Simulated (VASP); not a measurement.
Here is a VASP 6.6.1 calculation.

Contents of INCAR:

```
PREC = Accurate
ENCUT = 500
EDIFF = 1E-6
ISMEAR = 0
SIGMA = 0.01
LREAL = False
LASPH = True
NELM = 120
ALGO = Normal
ISIF = 2
LWAVE = False
LCHARG = True
LELF = True
LVHAR = True
NBANDS = 16
GGA_COMPAT = False
```

The input KPOINTS:

```
Automatic mesh
0
Gamma
  10 10 10
```

The input POSCAR:

```
GaSb
1.0
    0.0158956898      3.0389599747      3.0114157139
    3.0389599747      0.0158956898      3.0114157139
    3.0548556645      3.0548556645      0.0000000000
Ga Sb
1 1
Direct
    0.0007805810      0.0007805810     -0.0007805810
    0.2492194190      0.2492194190      0.2507805810
```

Potentials or basis: VASP PAW LDA potentials, release 64 (Ga_d, Sb).

Command:

```sh
$ cat potpaw_LDA.64/Ga_d/POTCAR potpaw_LDA.64/Sb/POTCAR > POTCAR
$ mpirun -np 1 vasp_std > vasp.out
```

Task: Predict the band gap on the k mesh.

Result: 0.07 eV.

Task: Estimate the pressure.

Result: -0.1 GPa.

Stress tensor (GPa, compression positive):
```
-0.25 -0.42  0.00
-0.42 -0.25  0.00
 0.00  0.00  0.15
```

Caveat: semilocal functionals underestimate gaps, and a narrow one can read as zero; spin-orbit coupling is left out, which moves the levels of the heavy elements. A k mesh can miss the band edges.

Time and hardware: the LDA single point behind this (2 atoms in its input) took 73 s (wall time) on one MPI rank of Intel Xeon 8259CL. The host was shared with other jobs.
